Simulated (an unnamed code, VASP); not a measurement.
## InP3 in VASP and in the unnamed code

```
CELL_PARAMETERS angstrom
3.76749 2.17516 3.38976
-3.76749 2.17516 3.38976
0.00000 -4.35033 3.38976
ATOMIC_POSITIONS crystal
In 0.27062 0.27062 0.27062
In 0.72938 0.72938 0.72938
P 0.79940 0.24442 0.79940
P 0.79940 0.79940 0.24442
P 0.24442 0.79940 0.79940
P 0.20060 0.75558 0.20060
P 0.75558 0.20060 0.20060
P 0.20060 0.20060 0.75558
```

Alike in both runs: functional r2SCAN; k mesh 6 × 6 × 6; occupations fermi-dirac, width 0.1 eV; no spin polarisation.

The unnamed code relaxed the structure, and its values are those at the end. VASP's run is a single point on that final structure, the one shown.

|  | VASP | unnamed code |
| --- | --- | --- |
| version | VASP 6.6.1 | unnamed code |
| potentials or method | VASP PAW PBE potentials, release 64 (In_d, P), cutoff 520 eV | PAW plane waves |
| valence electrons in the cell | 56 | 56 |

```csv
,VASP,unnamed code,unnamed code less VASP
pressure (GPa),-1.5,-1.2,+0.38
rms of the force components (eV/Å),0.050,0.002,-0.0479
```

VASP's potentials were made for PBE, not for r2SCAN. The unnamed code's warnings: stress scf threshold loose.

How long it took:

- unnamed code: 46 s of wall time on 2 threads of an Intel Xeon Platinum 8375C (Ice Lake), started by `dft run input.yaml --threads 2 --pin off --max-ram 5632MiB --backend cpu --events-out ev --progress --plain --runs-dir out`.

Each run was timed once on a shared host, so it is rough. The unnamed code's time covers its whole relaxation, of 4 steps. The unnamed code was a development build.
